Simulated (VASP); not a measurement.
# C (Fd-3m) in VASP: elastic constants with PBE

Aim: the elastic constants of C with PBE.

All numbers are computed with VASP 6.6.1; they aren't measurements. Logs are shortened: lines on timing, memory, paths and dates and some standing lists are left out, and cuts for length are marked.

**1. The cell of the first run**

The structure is cubic, space group Fd-3m (No. 227). The conventional cell has a = 3.571 Å, b = 3.571 Å, c = 3.571 Å, α = 90.00°, β = 90.00°, γ = 90.00°. C (site symmetry -43m) has 4 C at 1.55 Å within 2.1 Å.

**2. Elastic constants, PBE**

Contents of INCAR:

```
ALGO = Normal
EDIFF = 1E-8
ENCUT = 600
GGA = PE
GGA_COMPAT = False
IBRION = 6
ISIF = 3
ISMEAR = 0
LASPH = True
LCHARG = False
LREAL = False
LWAVE = False
NELM = 120
NFREE = 2
NSW = 1
POTIM = 0.015
PREC = Accurate
SIGMA = 0.01
```

Contents of KPOINTS:

```
k-points
0
Gamma
  12 12 12
```

Contents of POSCAR:

```
C
1.0
    0.0000000000      1.7857313644      1.7857313644
    1.7857313644      0.0000000000      1.7857313644
    1.7857313644      1.7857313644      0.0000000000
C
2
Direct
    0.0000000000      0.0000000000      0.0000000000
    0.2500000000      0.2500000000      0.2500000000
```

Potentials or basis: VASP PAW PBE potentials, release 64 (C).

Run with:

```bash
> cat potpaw_PBE.64/C/POTCAR > POTCAR
> mpirun -np 1 vasp_std > vasp.out
```

OUTCAR:

```text
EDIFF = 1E-8
   ENCUT = 600
   GGA = PE
   IBRION = 6
   ISIF = 3
   ISMEAR = 0
   LASPH = True
   LREAL = False
   NELM = 120
   NFREE = 2
   NSW = 1
   POTIM = 0.015
   PREC = Accurate

 ion  position               nearest neighbor table
   1  0.000  0.000  0.000-   2 1.55   2 1.55   2 1.55   2 1.55
   2  0.250  0.250  0.250-   1 1.55   1 1.55   1 1.55   1 1.55

  LATTYP: Found a face centered cubic cell.
 ALAT       =     3.5714627288

  Lattice vectors:

 A1 = (   0.0000000000,   1.7857313644,   1.7857313644)
 A2 = (   1.7857313644,   0.0000000000,   1.7857313644)
 A3 = (   1.7857313644,   1.7857313644,   0.0000000000)

Analysis of symmetry for initial positions (statically):
=====================================================================
 Subroutine PRICEL returns:
 Original cell was already a primitive cell.

 Routine SETGRP: Setting up the symmetry group for a
 face centered cubic supercell.

 Subroutine GETGRP returns: Found 48 space group operations
 (whereof 24 operations were pure point group operations)
 out of a pool of 48 trial point group operations.

The static configuration has the point symmetry T_d .
 The point group associated with its full space group is O_h .

Analysis of symmetry for dynamics (positions and initial velocities):
=====================================================================
 Subroutine PRICEL returns:
 Original cell was already a primitive cell.

 Routine SETGRP: Setting up the symmetry group for a
 face centered cubic supercell.

 Subroutine GETGRP returns: Found 48 space group operations
 (whereof 24 operations were pure point group operations)
 out of a pool of 48 trial point group operations.

The dynamic configuration has the point symmetry T_d .
 The point group associated with its full space group is O_h .

 Subroutine INISYM returns: Found 48 space group operations
 (whereof 24 operations are pure point group operations),
 and found     1 'primitive' translations

----------------------------------------------------------------------------------------

                                     Primitive cell

  volume of cell :      11.3888

  direct lattice vectors                    reciprocal lattice vectors
     0.000000000  1.785731364  1.785731364    -0.279997322  0.279997322  0.279997322
     1.785731364  0.000000000  1.785731364     0.279997322 -0.279997322  0.279997322
     1.785731364  1.785731364  0.000000000     0.279997322  0.279997322 -0.279997322

  length of vectors
     2.525405514  2.525405514  2.525405514     0.484969588  0.484969588  0.484969588

  position of ions in fractional coordinates (direct lattice)
     0.000000000  0.000000000  0.000000000
     0.250000000  0.250000000  0.250000000

  ion indices of the primitive-cell ions
   primitive index   ion index
                 1           1
                 2           2

----------------------------------------------------------------------------------------

 KPOINTS: k-points

Automatic generation of k-mesh.
 Grid dimensions read from file:
 generate k-points for:   12   12   12

 Generating k-lattice:

  Cartesian coordinates                     Fractional coordinates (reciprocal lattice)
[... 100 lines left out ...]

 number of electron       7.9999999 magnetization

 Free energy of the ion-electron system (eV)
  ---------------------------------------------------
  ext. energy  EPLUGINS =         0.00000000
  ---------------------------------------------------
  free energy    TOTEN  =       -18.19049232 eV

  energy without entropy =      -18.19049232  energy(sigma->0) =      -18.19049232

------------------------ aborting loop because EDIFF is reached ----------------------------------------

  FORCE on cell =-STRESS in cart. coord.  units (eV):
  Direction    XX          YY          ZZ          XY          YZ          ZX
  --------------------------------------------------------------------------------------
  -------------------------------------------------------------------------------------
  Total        0.0027738      0.0027738      0.0027738      0.0000000      0.0000000     -0.0000000
  in kB        0.3902114      0.3902114      0.3902114      0.0000000      0.0000000     -0.0000000
  external PRESSURE =       0.3902114 kB  Pullay stress =       0.0000000 kB
[... 89 lines left out ...]
  FREE ENERGIE OF THE ION-ELECTRON SYSTEM (eV)
  ---------------------------------------------------
  free  energy   TOTEN  =       -18.1819490150 eV

  energy  without entropy=      -18.1819490150  energy(sigma->0) =      -18.18194901

 E-fermi :  10.1451     XC(G=0): -13.3070

 val. band max:       10.0411874258   @ k =   0.0000   0.0000   0.0000
 cond. band min:      13.8356559443   @ k =   0.3333   0.3333   0.0000
 fundamental gap:      3.7944685186
 Fermi energy:        10.1451195826

 k-point     1 :       0.0000    0.0000    0.0000
  band No.  band energies     occupation
      1     -11.7361      2.00000
      2       9.8154      2.00000
      3       9.8154      2.00000
      4      10.0412      2.00000
      5      15.3882      0.00000
      6      15.5766      0.00000
      7      15.5766      0.00000
      8      23.4746      0.00000
[... 243 lines left out ...]
 k-point    24 :      -0.4167    0.1667    0.0000
  band No.  band energies     occupation
      1      -5.5128      2.00000
      2      -2.7070      2.00000
      3       4.5284      2.00000
      4       6.1184      2.00000
      5      17.2674      0.00000
      6      20.1683      0.00000
      7      21.3832      0.00000
      8      25.3992      0.00000

 [... further k-points ...]

[... ionic steps 4 to 12 ...]

--------------------------------------- Ionic step       13  -------------------------------------------

 number of electron       7.9999999 magnetization

------------------------ aborting loop because EDIFF is reached ----------------------------------------
[... 67 lines left out ...]
--------------------------------------- Ionic step       15  -------------------------------------------

 number of electron       7.9999999 magnetization

 Free energy of the ion-electron system (eV)
  ---------------------------------------------------
  ext. energy  EPLUGINS =         0.00000000
  ---------------------------------------------------
  free energy    TOTEN  =       -18.18633498 eV

  energy without entropy =      -18.18633498  energy(sigma->0) =      -18.18633498

 E-fermi :   9.9382     XC(G=0): -13.2308

 val. band max:        9.9004475309   @ k =   0.0000   0.0000   0.0000
 cond. band min:      13.8110270252   @ k =   0.3333   0.3333   0.0000
 fundamental gap:      3.9105794943
 Fermi energy:         9.9381687771

 k-point     1 :       0.0000    0.0000    0.0000
  band No.  band energies     occupation
      1     -11.7524      2.00000
      2       9.4417      2.00000
      3       9.6742      2.00000
      4       9.9004      2.00000
      5      15.0487      0.00000
      6      15.2463      0.00000
      7      15.4548      0.00000
      8      22.9106      0.00000
[... 282 lines left out ...]
  FREE ENERGIE OF THE ION-ELECTRON SYSTEM (eV)
  ---------------------------------------------------
  free  energy   TOTEN  =       -18.1863349831 eV

  energy  without entropy=      -18.1863349831  energy(sigma->0) =      -18.18633498

 INTERNAL STRAIN TENSORS FROM STRAINED CELLS
 ============================================

 INTERNAL STRAIN TENSOR FOR ION    1 for displacements in x,y,z  (eV/Angst):
          X           Y           Z          XY          YZ          ZX
  --------------------------------------------------------------------------------
  x     0.00000     0.00000    -0.00000     0.00000     2.90750     0.00000
  y    -0.00000     0.00000     0.00000     0.00000    -0.00000     2.90713
  z    -0.00000     0.00000    -0.00000     2.90781    -0.00000     0.00000

 INTERNAL STRAIN TENSORS FROM DISPLACED ATOMS
 ============================================

 INTERNAL STRAIN TENSOR FOR ION    1 for displacements in x,y,z  (eV/Angst):
          X           Y           Z          XY          YZ          ZX
  --------------------------------------------------------------------------------
  x     0.00000     0.00000     0.00000     0.00000     2.90454     0.00000
  y     0.00000     0.00000     0.00000     0.00000     0.00000     2.90454
  z     0.00000     0.00000     0.00000     2.90454     0.00000     0.00000

 INTERNAL STRAIN TENSOR FOR ION    2 for displacements in x,y,z  (eV/Angst):
          X           Y           Z          XY          YZ          ZX
  --------------------------------------------------------------------------------
  x     0.00000     0.00000     0.00000     0.00000    -2.90454     0.00000
  y     0.00000     0.00000     0.00000     0.00000     0.00000    -2.90454
  z     0.00000     0.00000     0.00000    -2.90454     0.00000     0.00000

 Eigenvectors and eigenvalues of the dynamical matrix
 ----------------------------------------------------

   1 f  =   38.775334 THz   243.632606 2PiTHz 1293.405904 cm-1   160.361822 meV
             X         Y         Z           dx          dy          dz
      0.000000  0.000000  0.000000     0.000000   -0.707107    0.000000
      0.892866  0.892866  0.892866     0.000000    0.707107    0.000000
[... 21 lines left out ...]
   6 f  =    0.000000 THz     0.000000 2PiTHz    0.000000 cm-1     0.000000 meV
             X         Y         Z           dx          dy          dz
      0.000000  0.000000  0.000000     0.000000    0.000000    0.707107
      0.892866  0.892866  0.892866     0.000000    0.000000    0.707107

--------------------------------------------------------------------------------------------------------

 ELASTIC MODULI CONTR FROM IONIC RELAXATION (kBar)
 Direction    XX          YY          ZZ          XY          YZ          ZX
 --------------------------------------------------------------------------------
 XX           0.0000      0.0000      0.0000      0.0000      0.0000      0.0000
 YY           0.0000      0.0000      0.0000      0.0000      0.0000      0.0000
 ZZ           0.0000      0.0000      0.0000      0.0000      0.0000      0.0000
 XY           0.0000      0.0000      0.0000    -32.1239      0.0000      0.0000
 YZ           0.0000      0.0000      0.0000      0.0000    -32.1239      0.0000
 ZX           0.0000      0.0000      0.0000      0.0000      0.0000    -32.1239
 --------------------------------------------------------------------------------

 TOTAL ELASTIC MODULI (kBar)
 Direction    XX          YY          ZZ          XY          YZ          ZX
 --------------------------------------------------------------------------------
 XX       10496.6461   1243.5076   1243.5076      0.0000      0.0000     -0.0000
 YY        1243.5076  10496.6461   1243.5076      0.0000     -0.0000     -0.0000
 ZZ        1243.5076   1243.5076  10496.6461      0.0000     -0.0000     -0.0000
 XY           0.0000      0.0000      0.0000   5596.1485      0.0000      0.0000
 YZ           0.0000     -0.0000     -0.0000      0.0000   5596.1485      0.0000
 ZX          -0.0000     -0.0000     -0.0000      0.0000      0.0000   5596.1485
 --------------------------------------------------------------------------------
```

It took 2.4 min on 1 thread of Intel Xeon Platinum 8375C at 2.90GHz (Ice Lake), shared host; peak memory 0.19 GiB.

What came out:

```
Elastic constants C11, C12, C44 : 1050, 124, 560 GPa
Voigt bulk modulus              : 433 GPa
Highest phonon frequency at Γ   : 1293 cm⁻¹
```

Phonon frequencies in cm⁻¹ (negative: imaginary):
```csv
q point,frequencies
"(0.000, 0.000, 0.000)",0 0 0 1293 1293 1293
```

Elastic tensor in Voigt notation (GPa, in the Cartesian axes of the cell as first typed):
```
1050  124  124    0    0    0
 124 1050  124    0    0    0
 124  124 1050    0    0    0
   0    0    0  560    0    0
   0    0    0    0  560    0
   0    0    0    0    0  560
```

Clamped-ion elastic tensor (GPa):
```
1050  124  124    0    0    0
 124 1050  124    0    0    0
 124  124 1050    0    0    0
   0    0    0  563    0    0
   0    0    0    0  563    0
   0    0    0    0    0  563
```
